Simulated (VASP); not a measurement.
# GePt in VASP: single point with PBEsol

Aim: the single point of GePt with PBEsol.

All numbers are computed with VASP 6.6.1; they aren't measurements. Logs are shortened: lines on timing, memory, paths and dates and some standing lists are left out, and cuts for length are marked.

## (1) The cell of the first run

The cell holds a slab with vacuum, 16 atoms: a = 3.700 Å, b = 5.741 Å, c = 26.112 Å, α = 90.00°, β = 90.00°, γ = 90.00°.

## (2) Single point, PBEsol

The input, INCAR:

```
PREC     = Accurate       # precision mode
ENCUT    = 520            # plane-wave cutoff, eV
EDIFF    = 1E-6           # SCF threshold, eV
ISMEAR   = 0              # smearing method
SIGMA    = 0.1            # smearing width, eV
LREAL    = Auto         
LASPH    = True           # aspherical terms in the spheres
NELM     = 60             # most SCF steps
ALGO     = Fast           # electronic algorithm
ISIF     = 2              # what is computed and relaxed
LWAVE    = False          # write WAVECAR
LCHARG   = True           # write CHGCAR
LDIPOL   = True         
IDIPOL   = 3            
DIPOL    = 0.5 0.5 0.500
GGA      = PS             # functional
LELF     = True           # ELF
LVHAR    = True         
LVACPOTAV= True         
NBANDS   = 110            # bands
```

The input, KPOINTS:

```
Automatic mesh
0
Gamma
  9 6 1
```

The input, POSCAR:

```
GePt
1.0
    3.7003360032      0.0000000000      0.0000000000
    0.0000000000      5.7406004532      0.0000000000
    0.0000000000      0.0000000000     26.1123292842
Ge Pt
8 8
Direct
    0.7500000000      0.7009169444      0.2848150858
    0.7500000000      0.2103560375      0.3577082184
    0.2500000000      0.8079712664      0.4056030793
    0.2500000000      0.3104415536      0.4790019808
    0.7500000000      0.6895584451      0.5209980189
    0.7500000000      0.1920287310      0.5943969209
    0.2500000000      0.7896439653      0.6422917818
    0.2500000000      0.2990830593      0.7151849145
    0.2500000000      0.9922228284      0.3197621977
    0.2500000000      0.5099909274      0.3357015939
    0.7500000000      0.5013627087      0.4284225379
    0.7500000000      0.0016028003      0.4549438157
    0.2500000000      0.9983971987      0.5450561839
    0.2500000000      0.4986372908      0.5715774624
    0.7500000000      0.4900090721      0.6642984060
    0.7500000000      0.0077771709      0.6802378020
```

Potentials or basis: VASP PAW PBE potentials, release 64 (Ge_d, Pt).

Launch:

```
$ cat potpaw_PBE.64/Ge_d/POTCAR potpaw_PBE.64/Pt/POTCAR > POTCAR
$ mpirun -np 1 vasp_std > vasp.out
```

OUTCAR:

```text
PREC = Accurate
   ENCUT = 520
   EDIFF = 1E-6
   ISMEAR = 0
   LREAL = Auto
   LASPH = True
   NELM = 60
   ISIF = 2
   GGA = PS

 ion  position               nearest neighbor table
   1  0.750  0.701  0.285-  10 2.53  10 2.53   9 2.66   9 2.66
   2  0.750  0.210  0.358-   9 2.44   9 2.44  11 2.49  10 2.59  10 2.59  12 2.81
   3  0.250  0.808  0.406-   9 2.48  10 2.50  12 2.51  12 2.51  11 2.62  11 2.62
   4  0.250  0.310  0.479-  13 2.49  11 2.52  11 2.52  12 2.64  12 2.64  14 2.65
   5  0.750  0.690  0.521-  12 2.49  14 2.52  14 2.52  13 2.64  13 2.64  11 2.65
   6  0.750  0.192  0.594-  16 2.48  15 2.50  13 2.51  13 2.51  14 2.62  14 2.62
   7  0.250  0.790  0.642-  16 2.44  16 2.44  14 2.49  15 2.59  15 2.59  13 2.81
   8  0.250  0.299  0.715-  15 2.53  15 2.53  16 2.66  16 2.66
   9  0.250  0.992  0.320-   2 2.44   2 2.44   3 2.48   1 2.66   1 2.66  10 2.80  10 3.00
  10  0.250  0.510  0.336-   3 2.50   1 2.53   1 2.53   2 2.59   2 2.59   9 2.80   9 3.00  11 3.05
                            11 3.05
  11  0.750  0.501  0.428-   2 2.49   4 2.52   4 2.52   3 2.62   3 2.62   5 2.65  12 2.95  12 2.95
                            10 3.05  10 3.05
  12  0.750  0.002  0.455-   5 2.49   3 2.51   3 2.51   4 2.64   4 2.64   2 2.81  11 2.95  11 2.95
                            13 2.99  13 2.99
  13  0.250  0.998  0.545-   4 2.49   6 2.51   6 2.51   5 2.64   5 2.64   7 2.81  14 2.95  14 2.95
                            12 2.99  12 2.99
  14  0.250  0.499  0.572-   7 2.49   5 2.52   5 2.52   6 2.62   6 2.62   4 2.65  13 2.95  13 2.95
                            15 3.05  15 3.05
  15  0.750  0.490  0.664-   6 2.50   8 2.53   8 2.53   7 2.59   7 2.59  16 2.80  16 3.00  14 3.05
                            14 3.05
  16  0.750  0.008  0.680-   7 2.44   7 2.44   6 2.48   8 2.66   8 2.66  15 2.80  15 3.00

  LATTYP: Found a simple orthorhombic cell.
 ALAT       =     3.7003360032
 B/A-ratio  =     1.5513727532
 C/A-ratio  =     7.0567454581

  Lattice vectors:

 A1 = (   3.7003360032,   0.0000000000,   0.0000000000)
 A2 = (   0.0000000000,   5.7406004532,   0.0000000000)
 A3 = (   0.0000000000,   0.0000000000,  26.1123292842)

Analysis of symmetry for initial positions (statically):
=====================================================================
 Subroutine PRICEL returns:
 Original cell was already a primitive cell.

 Routine SETGRP: Setting up the symmetry group for a
 simple orthorhombic supercell.

 Subroutine GETGRP returns: Found  4 space group operations
 (whereof  2 operations were pure point group operations)
 out of a pool of  8 trial point group operations.

The static configuration has the point symmetry S_2 .
 The point group associated with its full space group is C_2h.

Analysis of symmetry for dynamics (positions and initial velocities):
=====================================================================
 Subroutine PRICEL returns:
 Original cell was already a primitive cell.

 Routine SETGRP: Setting up the symmetry group for a
 simple orthorhombic supercell.

 Subroutine GETGRP returns: Found  4 space group operations
 (whereof  2 operations were pure point group operations)
 out of a pool of  8 trial point group operations.

The dynamic configuration has the point symmetry S_2 .
 The point group associated with its full space group is C_2h.

 Subroutine INISYM returns: Found  4 space group operations
 (whereof  2 operations are pure point group operations),
 and found     1 'primitive' translations

----------------------------------------------------------------------------------------

                                     Primitive cell

  volume of cell :     554.6820

  direct lattice vectors                    reciprocal lattice vectors
     3.700336003  0.000000000  0.000000000     0.270245729  0.000000000  0.000000000
     0.000000000  5.740600453  0.000000000     0.000000000  0.174197805  0.000000000
     0.000000000  0.000000000 26.112329284     0.000000000  0.000000000  0.038296086

  length of vectors
     3.700336003  5.740600453 26.112329284     0.270245729  0.174197805  0.038296086

  position of ions in fractional coordinates (direct lattice)
     0.750000000  0.700916944  0.284815086
     0.750000000  0.210356037  0.357708218
     0.250000000  0.807971266  0.405603079
     0.250000000  0.310441554  0.479001981
     0.750000000  0.689558445  0.520998019
     0.750000000  0.192028731  0.594396921
[... 8 lines left out ...]
     0.750000000  0.490009072  0.664298406
     0.750000000  0.007777171  0.680237802

  ion indices of the primitive-cell ions
   primitive index   ion index
                 1           1
                 2           2
                 3           3
                 4           4
                 5           5
                 6           6
[... 8 lines left out ...]
                15          15
                16          16

----------------------------------------------------------------------------------------

 KPOINTS: Automatic mesh

Automatic generation of k-mesh.
 Grid dimensions read from file:
 generate k-points for:    9    6    1

 Generating k-lattice:

  Cartesian coordinates                     Fractional coordinates (reciprocal lattice)
     0.030027303  0.000000000  0.000000000     0.111111111  0.000000000  0.000000000
     0.000000000  0.029032968  0.000000000     0.000000000  0.166666667  0.000000000
     0.000000000  0.000000000  0.038296086     0.000000000  0.000000000  1.000000000

  Length of vectors
     0.030027303  0.029032968  0.038296086

  Shift w.r.t. Gamma in fractional coordinates (k-lattice)
     0.000000000  0.000000000  0.000000000

 Subroutine IBZKPT returns following result:
 ===========================================

 Found     20 irreducible k-points:

 Following reciprocal coordinates:
            Coordinates               Weight
  0.000000  0.000000  0.000000      1.000000
  0.111111  0.000000  0.000000      2.000000
  0.222222  0.000000  0.000000      2.000000
  0.333333  0.000000  0.000000      2.000000
  0.444444  0.000000  0.000000      2.000000
  0.000000  0.166667  0.000000      2.000000
[... 12 lines left out ...]
  0.333333  0.500000  0.000000      2.000000
  0.444444  0.500000  0.000000      2.000000
   k-points           NKPTS =     20   k-points in BZ     NKDIM =     20   number of bands    NBANDS=    110
   number of dos      NEDOS =    301   number of ions     NIONS =     16
   total plane-waves  NPLWV = 263424
   dimension x,y,z NGX =    28 NGY =   48 NGZ =  196
   dimension x,y,z NGXF=    56 NGYF=   96 NGZF=  392
   ions per type =               8   8
   NGX,Y,Z   is equivalent  to a cutoff of  12.58, 13.90, 12.48 a.u.
   NGXF,Y,Z  is equivalent  to a cutoff of  25.16, 27.80, 24.96 a.u.
 SYSTEM =  unknown system
   PREC   = accura    normal or accurate (medium, high low for compatibility)
   ISTART =      0    job   : 0-new  1-cont  2-samecut
   ICHARG =      2    charge: 1-file 2-atom 10-const
   ISPIN  =      1    spin polarized calculation?
   LNONCOLLINEAR =      F non collinear calculations
   LSORBIT =      F    spin-orbit coupling
   LASPH  =      T    aspherical Exc in radial PAW
   ENCUT  =  520.0 eV  38.22 Ry    6.18 a.u.   6.88 10.67 48.55*2*pi/ulx,y,z
   NELM   =     60;   NELMIN=  2; NELMDL= -5     # of ELM steps
   EDIFF  = 0.1E-05   stopping-criterion for ELM
   LREAL  =      T    real-space projection
   EDIFFG = 0.1E-04   stopping-criterion for IOM
   NSW    =      0    number of steps for IOM
   IBRION =     -1    ionic relax: 0-MD 1-quasi-New 2-CG
   NFREE  =      0    steps in history (QN), initial steepest desc. (CG)
   ISIF   =      2    stress and relaxation
   ISYM   =      2    0-nonsym 1-usesym 2-fastsym
   POTIM  = 0.5000    time-step for ionic-motion
   TEBEG  =    0.0;   TEEND  =   0.0 temperature during run
   PSTRESS=    0.0 pullay stress
   NELECT =     192.0000    total number of electrons
   NUPDOWN=      -1.0000    fix difference up-down
   EMIN   =  10.00;   EMAX   =-10.00  energy-range for DOS
   EFERMI =   0.00;   METHOD = LEGACY
   ISMEAR =     0;   SIGMA  =   0.10  broadening in eV -4-tet -1-fermi 0-gaus
   EFERMI_NEDOS =   21; number of points for ismear=-14 and -15
   IALGO  =     68    algorithm
   IMIX   =      4    mixing-type and parameters
     AMIX     =   0.40;   BMIX     =  1.00
     AMIX_MAG =   1.60;   BMIX_MAG =  1.00
  volume/ion in A,a.u.               =      34.67       233.95
  Fermi-wavevector in a.u.,A,eV,Ry     =   1.149460  2.172164 17.976811  1.321258
  Thomas-Fermi vector in A             =   2.286130
   LORBIT       =      0    0 simple, 1 ext, 2 COOP (PROOUT), +10 PAW based schemes
   GGA     = PS    functional components
   LHFCALC =     F    Hartree Fock is set to
   AEXX    =    0.0000 exact exchange contribution
   IVDW    =     0    specifies the selected vdW correction
   LEPSILON=     F    determine dielectric tensor
   LRPA    =     F    only Hartree local field effects (RPA)
 non-spin polarized calculation
 RMM-DIIS sequential band-by-band and
 Gauss-broadening in eV      SIGMA  =   0.10
  energy-cutoff  :      520.00
  volume of cell :      554.68
 maximum number of plane-waves:     14985
 NGX is ok and might be reduce to    28

 number of electron     192.0000010 magnetization

 dipolmoment           0.000000      0.000000      0.000000 electrons x Angstroem

 Free energy of the ion-electron system (eV)
  ---------------------------------------------------
  ext. energy  EPLUGINS =         0.00000000
  ---------------------------------------------------
  free energy    TOTEN  =       -99.68084379 eV

  energy without entropy =      -99.64902245  energy(sigma->0) =      -99.66493312

 E-fermi :   1.8714     XC(G=0):  -6.5857

 val. band max:        1.8594825879   @ k =   0.3333   0.3333   0.0000
 cond. band min:       1.8842163321   @ k =   0.2222   0.5000   0.0000
 fundamental gap:      0.0247337442
 Fermi energy:         1.8713650355

 k-point     1 :       0.0000    0.0000    0.0000
  band No.  band energies     occupation
      1     -23.0607      2.00000
      2     -23.0606      2.00000
      3     -23.0559      2.00000
      4     -23.0498      2.00000
      5     -23.0450      2.00000
      6     -23.0446      2.00000
[... 100 lines left out ...]
    107       5.8902      0.00000
    108       5.8974      0.00000
[... 2107 lines left out ...]
    107       5.1188      0.00000
    108       5.2050      0.00000
 [bands above 108 left out]

------------------------ aborting loop because EDIFF is reached ----------------------------------------

  FORCE on cell =-STRESS in cart. coord.  units (eV):
  Direction    XX          YY          ZZ          XY          YZ          ZX
  --------------------------------------------------------------------------------------
  -------------------------------------------------------------------------------------
  Total       -0.1106663     -8.0667464     -0.0314519      0.0000000     -0.0304250      0.0000000
  in kB       -0.3196554    -23.3004812     -0.0908475      0.0000000     -0.0878814      0.0000000
  external PRESSURE =      -7.9036613 kB  Pullay stress =       0.0000000 kB

 VOLUME and BASIS-vectors are now :
 -----------------------------------------------------------------------------
  energy-cutoff  :      520.00
  volume of cell :      554.68
      direct lattice vectors                 reciprocal lattice vectors
     3.700336003  0.000000000  0.000000000     0.270245729  0.000000000  0.000000000
     0.000000000  5.740600453  0.000000000     0.000000000  0.174197805  0.000000000
     0.000000000  0.000000000 26.112329284     0.000000000  0.000000000  0.038296086

 POSITION                                       TOTAL-FORCE (eV/Angst)
 -----------------------------------------------------------------------------------
      2.77525      4.02368      7.43719         0.000000      0.000971     -0.007378
      2.77525      1.20757      9.34059         0.000000     -0.005128      0.000522
      0.92508      4.63824     10.59124         0.000000     -0.000842      0.003165
      0.92508      1.78212     12.50786         0.000000      0.012678      0.000878
      2.77525      3.95848     13.60447         0.000000     -0.012678     -0.000878
      2.77525      1.10236     15.52109         0.000000      0.000842     -0.003165
[... 8 lines left out ...]
      2.77525      2.81295     17.34638         0.000000     -0.005387     -0.000757
      2.77525      0.04465     17.76259         0.000000      0.005426      0.013708
 -----------------------------------------------------------------------------------
    total drift:                               -0.000001      0.000020      0.000038

  FREE ENERGIE OF THE ION-ELECTRON SYSTEM (eV)
  ---------------------------------------------------
  free  energy   TOTEN  =       -99.6808437919 eV

  energy  without entropy=      -99.6490224482  energy(sigma->0) =      -99.66493312

 vacuum level on the upper side and lower side of the slab         6.526         6.526
```

Run time: 54 min. Hardware: 1 thread of Oxide Virtual Turin-like, shared host; peak memory 1 GiB.

What came out:

| Property | Result |
| --- | --- |
| Free energy | -99.6808 eV |
| Largest force | 0.015 eV/Å |
| Band gap on the k mesh | zero (bands 96 and 97 overlap by 1.71 eV) |

Forces on the atoms (eV/Å):
```
Ge   0.000  0.001 -0.007
Ge   0.000 -0.005  0.001
Ge   0.000 -0.001  0.003
Ge   0.000  0.013  0.001
Ge   0.000 -0.013 -0.001
Ge   0.000  0.001 -0.003
Ge   0.000  0.005 -0.001
Ge   0.000 -0.001  0.007
Pt   0.000 -0.005 -0.014
Pt   0.000  0.005  0.001
Pt   0.000  0.015  0.002
Pt   0.000 -0.007  0.003
Pt   0.000  0.007 -0.003
Pt   0.000 -0.015 -0.002
Pt   0.000 -0.005 -0.001
Pt   0.000  0.005  0.014
```

Levels at points of the mesh, in eV from the Fermi level:
```csv
k point,band 93,band 94,band 95,band 96,band 97,band 98
"(0.00, 0.00, 0.00)",-0.69,-0.62,-0.18,0.31,0.35,0.50
"(0.00, 0.50, 0.00)",-0.59,0.51,0.64,0.94,1.29,1.39
```

Caveat: the PAW data sets were made with another functional, which shifts forces and pressure a little; spin-orbit coupling is left out, which moves the levels of the heavy elements.

The gap in the log of VASP goes by the Fermi energy; the results here count the filled bands.